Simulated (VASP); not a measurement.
# MgS (P6_3/mmc) in VASP: settings compared, part 2 of 2

VASP 6.6.1.

**3. Dielectric tensor, r2SCAN**

This run uses another cell than the first one, of 21.11 Å³/atom.

Contents of INCAR:

```
  PREC = Accurate
  ENCUT = 520
  EDIFF = 1E-8
  ISMEAR = 0
  SIGMA = 0.01
  LREAL = False
  LASPH = True
  NELM = 60
  ALGO = Normal
  ISIF = 2
  LWAVE = False
  LCHARG = False
  METAGGA = R2SCAN
  LMIXTAU = True
  LCALCEPS = True
```

Contents of KPOINTS:

```
Automatic mesh
0
Gamma
  6 6 4
```

Contents of POSCAR:

```
MgS
1.0
    4.2955415433      0.0000000000      0.0000000000
   -2.1477707716      3.7200480996      0.0000000000
    0.0000000000      0.0000000000      5.2850911870
Mg S
2 2
Direct
    0.3333333333      0.6666666667      0.2500000000
    0.6666666667      0.3333333333      0.7500000000
    0.6666666667      0.3333333333      0.2500000000
    0.3333333333      0.6666666667      0.7500000000
```

Potentials or basis: VASP PAW PBE potentials, release 64 (Mg, S).

Command:

```sh
$ cat potpaw_PBE.64/Mg/POTCAR potpaw_PBE.64/S/POTCAR > POTCAR
$ mpirun -np 1 vasp_std > vasp.out
```

OUTCAR:

```text
PREC = Accurate
   ENCUT = 520
   EDIFF = 1E-8
   ISMEAR = 0
   LREAL = False
   LASPH = True
   NELM = 60
   ISIF = 2
   METAGGA = R2SCAN

 ion  position               nearest neighbor table
   1  0.333  0.667  0.250-   3 2.48   3 2.48   3 2.48   4 2.64   4 2.64   2 3.62   2 3.62   2 3.62
                             2 3.62   2 3.62   2 3.62
   2  0.667  0.333  0.750-   4 2.48   4 2.48   4 2.48   3 2.64   3 2.64   1 3.62   1 3.62   1 3.62
                             1 3.62   1 3.62   1 3.62
   3  0.667  0.333  0.250-   1 2.48   1 2.48   1 2.48   2 2.64   2 2.64
   4  0.333  0.667  0.750-   2 2.48   2 2.48   2 2.48   1 2.64   1 2.64

  LATTYP: Found a hexagonal cell.
 ALAT       =     4.2955415433
 C/A-ratio  =     1.2303666799

  Lattice vectors:

 A1 = (   4.2955415433,   0.0000000000,   0.0000000000)
 A2 = (  -2.1477707716,   3.7200480996,   0.0000000000)
 A3 = (   0.0000000000,   0.0000000000,   5.2850911870)

Analysis of symmetry for initial positions (statically):
=====================================================================
 Subroutine PRICEL returns:
 Original cell was already a primitive cell.

 Routine SETGRP: Setting up the symmetry group for a
 hexagonal supercell.

 Subroutine GETGRP returns: Found 24 space group operations
 (whereof 12 operations were pure point group operations)
 out of a pool of 24 trial point group operations.

The static configuration has the point symmetry D_3d.
 The point group associated with its full space group is D_6h.

Analysis of symmetry for dynamics (positions and initial velocities):
=====================================================================
 Subroutine PRICEL returns:
 Original cell was already a primitive cell.

 Routine SETGRP: Setting up the symmetry group for a
 hexagonal supercell.

 Subroutine GETGRP returns: Found 24 space group operations
 (whereof 12 operations were pure point group operations)
 out of a pool of 24 trial point group operations.

The dynamic configuration has the point symmetry D_3d.
 The point group associated with its full space group is D_6h.

 Subroutine INISYM returns: Found 24 space group operations
 (whereof 12 operations are pure point group operations),
 and found     1 'primitive' translations

----------------------------------------------------------------------------------------

                                     Primitive cell

  volume of cell :      84.4538

  direct lattice vectors                    reciprocal lattice vectors
     4.295541543  0.000000000  0.000000000     0.232799518  0.134406864  0.000000000
    -2.147770772  3.720048100  0.000000000     0.000000000  0.268813729  0.000000000
     0.000000000  0.000000000  5.285091187     0.000000000  0.000000000  0.189211494

  length of vectors
     4.295541543  4.295541543  5.285091187     0.268813729  0.268813729  0.189211494

  position of ions in fractional coordinates (direct lattice)
     0.333333333  0.666666667  0.250000000
     0.666666667  0.333333333  0.750000000
     0.666666667  0.333333333  0.250000000
     0.333333333  0.666666667  0.750000000

  ion indices of the primitive-cell ions
   primitive index   ion index
                 1           1
                 2           2
                 3           3
                 4           4

[... 102 lines left out ...]
  volume of cell :       84.45
 maximum number of plane-waves:      2304
 NGX is ok and might be reduce to    32

 Total electronic dipole moment: p[elc]=(    -0.00000     0.00000    -0.00000 ) |e| Angst

 Total electronic dipole moment: p[elc]=(     0.00000    -0.00000     0.00000 ) |e| Angst

 number of electron      16.0000001 magnetization

 Free energy of the ion-electron system (eV)
  ---------------------------------------------------
  ext. energy  EPLUGINS =         0.00000000
  ---------------------------------------------------
  free energy    TOTEN  =       -30.83111968 eV

  energy without entropy =      -30.83111968  energy(sigma->0) =      -30.83111968

 E-fermi :   2.1832     XC(G=0):  -9.0968

 val. band max:        2.1414212475   @ k =   0.0000   0.0000   0.0000
 cond. band min:   10000.0000000000   @ k =   0.0000   0.0000   0.0000
 fundamental gap:   9997.8585787524
 Fermi energy:         2.1832154216

 k-point     1 :       0.0000    0.0000    0.0000
  band No.  band energies     occupation
      1     -10.7183      2.00000
      2      -9.1997      2.00000
      3      -1.8017      2.00000
      4       0.0595      2.00000
      5       0.0595      2.00000
      6       1.2266      2.00000
      7       1.2266      2.00000
      8       2.1414      2.00000
      9   10000.0000      0.00000
     10   10000.0000      0.00000
     11   10000.0000      0.00000
     12   10000.0000      0.00000
[... 331 lines left out ...]
 k-point    24 :      -0.5000    0.5000    0.0000
  band No.  band energies     occupation
      1     -10.0005      2.00000
      2      -9.4950      2.00000
      3      -1.5532      2.00000
      4      -0.6371      2.00000
      5      -0.5933      2.00000
      6      -0.3982      2.00000
      7       0.5132      2.00000
      8       1.3116      2.00000
      9   10000.0000      0.00000
     10   10000.0000      0.00000
     11   10000.0000      0.00000
     12   10000.0000      0.00000

 [... further k-points ...]

------------------------ aborting loop because EDIFF is reached ----------------------------------------

            Ionic dipole moment: p[ion]=(     0.00000     0.00000     0.00000 ) |e| Angst

 Total electronic dipole moment: p[elc]=(     0.00000     0.00000     0.01555 ) |e| Angst

 MACROSCOPIC STATIC DIELECTRIC TENSOR (including local field effects)
 ------------------------------------------------------
           3.851922     0.000000     0.000000
           0.000000     3.851922     0.000000
           0.000000     0.000000     4.331157
 ------------------------------------------------------

 PIEZOELECTRIC TENSOR (including local field effects) (e Angst)
          XX          YY          ZZ          XY          YZ          ZX
  --------------------------------------------------------------------------------
  x     0.00000     0.00000     0.00000     0.00000     0.00000     0.00000
  y     0.00000     0.00000     0.00000     0.00000     0.00000     0.00000
  z     0.00000     0.00000     0.00000     0.00000     0.00000     0.00000

 PIEZOELECTRIC TENSOR (including local field effects) (C/m^2)
          XX          YY          ZZ          XY          YZ          ZX
  --------------------------------------------------------------------------------
  x     0.00000     0.00000     0.00000     0.00000     0.00000     0.00000
  y     0.00000     0.00000     0.00000     0.00000     0.00000     0.00000
  z     0.00000     0.00000     0.00000     0.00000     0.00000     0.00000

 BORN EFFECTIVE CHARGES (including local field effects) (in |e|, cummulative output)
 ---------------------------------------------------------------------------------
 ion    1
    1     1.89608     0.00000     0.00000
    2     0.00000     1.89608     0.00000
    3    -0.00000     0.00000     2.37213
 ion    2
    1     1.89608     0.00000     0.00000
    2     0.00000     1.89608     0.00000
    3    -0.00000     0.00000     2.37213
 ion    3
    1    -1.89608    -0.00000     0.00000
    2    -0.00000    -1.89608     0.00000
    3    -0.00000     0.00000    -2.37213
 ion    4
    1    -1.89608    -0.00000     0.00000
    2    -0.00000    -1.89608     0.00000
    3    -0.00000     0.00000    -2.37213

  FORCE on cell =-STRESS in cart. coord.  units (eV):
  Direction    XX          YY          ZZ          XY          YZ          ZX
  --------------------------------------------------------------------------------------
  -------------------------------------------------------------------------------------
  Total       -0.1980798     -0.1980798     -0.1577504     -0.0000000     -0.0000000      0.0000000
  in kB       -3.7577840     -3.7577840     -2.9926920     -0.0000000     -0.0000000      0.0000000
  external PRESSURE =      -3.5027533 kB  Pullay stress =       0.0000000 kB

 VOLUME and BASIS-vectors are now :
 -----------------------------------------------------------------------------
  energy-cutoff  :      520.00
  volume of cell :       84.45
      direct lattice vectors                 reciprocal lattice vectors
     4.295541543  0.000000000  0.000000000     0.232799518  0.134406864  0.000000000
    -2.147770772  3.720048100  0.000000000     0.000000000  0.268813729  0.000000000
     0.000000000  0.000000000  5.285091187     0.000000000  0.000000000  0.189211494

 POSITION                                       TOTAL-FORCE (eV/Angst)
 -----------------------------------------------------------------------------------
     -0.00000      2.48003      1.32127        -0.000000      0.000000      0.000000
      2.14777      1.24002      3.96382         0.000000     -0.000000      0.000000
      2.14777      1.24002      1.32127        -0.000000     -0.000000      0.000000
     -0.00000      2.48003      3.96382        -0.000000      0.000000      0.000000
 -----------------------------------------------------------------------------------
    total drift:                                0.000000     -0.000000      0.000000

  FREE ENERGIE OF THE ION-ELECTRON SYSTEM (eV)
  ---------------------------------------------------
  free  energy   TOTEN  =       -30.8311196774 eV

  energy  without entropy=      -30.8311196774  energy(sigma->0) =      -30.83111968
```

OSZICAR:

```text
N       E                     dE             d eps       ncg     rms          rms(c)
DAV:   1     0.591246434626E+02    0.59125E+02   -0.65036E+03   504   0.113E+03
DAV:   2    -0.284120601229E+02   -0.87537E+02   -0.81546E+02   808   0.174E+02
[... 13 lines left out ...]
DMP:   9    -0.308311194505E+02   -0.14562E-06   -0.16169E-06   468   0.402E-06   0.371E-08
DMP:  10    -0.308311195428E+02   -0.92341E-07   -0.10783E-06   468   0.239E-06   0.592E-07
DMP:  11    -0.308311196107E+02   -0.67857E-07   -0.62312E-07   468   0.119E-06   0.707E-07
DMP:  12    -0.308311196491E+02   -0.38474E-07   -0.30816E-07   468   0.578E-07   0.371E-07
DMP:  13    -0.308311196679E+02   -0.18773E-07   -0.15836E-07   468   0.307E-07   0.170E-07
DMP:  14    -0.308311196774E+02   -0.95314E-08   -0.73922E-08   468   0.142E-07   0.815E-08
   1 F= -.30831120E+02 E0= -.30831120E+02  d E =-.101627E-11
```

It took 24 min on 1 thread of Intel Xeon Platinum 8259CL at 2.50GHz (Skylake/Cascade Lake), shared host; peak memory 0.4 GiB.

What came out:

| Quantity | Value |
| --- | --- |
| Band gap on the k mesh | 3.63 eV |
| Electronic dielectric tensor (diagonal) | 3.85, 3.85, 4.33 |
| Born charges (mean of the diagonal) | Mg +2.05; S -2.05 e |

Levels at points of the mesh, in eV from the valence-band top:
```csv
k point,band 4,band 5,band 6,band 7,band 8,band 9,band 10,band 11,band 12
"(0.00, 0.00, 0.00)",-2.08,-2.08,-0.91,-0.91,0.00,3.63,3.64,6.58,6.58
"(0.50, 0.00, 0.00)",-2.78,-2.73,-2.54,-1.63,-0.83,3.85,5.98,6.58,7.02
"(0.00, 0.00, 0.50)",-2.38,-1.53,-1.53,-1.53,-1.53,5.19,5.19,6.51,6.51
"(0.50, 0.00, 0.50)",-4.23,-1.94,-1.94,-0.86,-0.86,4.99,4.99,7.08,7.08
```

Electronic dielectric tensor:
```
3.85 0.00 0.00
0.00 3.85 0.00
0.00 0.00 4.33
```

Born effective charge tensors (e):
atom 1, Mg
```
1.90 0.00 0.00
0.00 1.90 0.00
0.00 0.00 2.37
```
atom 2, Mg
```
1.90 0.00 0.00
0.00 1.90 0.00
0.00 0.00 2.37
```
atom 3, S
```
-1.90  0.00  0.00
 0.00 -1.90  0.00
 0.00  0.00 -2.37
```
atom 4, S
```
-1.90  0.00  0.00
 0.00 -1.90  0.00
 0.00  0.00 -2.37
```

Dipole moments of the cell (e·Å, modulo the quantum): ionic 0.000, 0.000, 0.000; electronic 0.000, 0.000, 0.016

Caveat: the PAW data sets were made with another functional, which shifts forces and pressure a little. A k mesh can miss the band edges.

The gap in the log of VASP goes by the Fermi energy; the results here count the filled bands.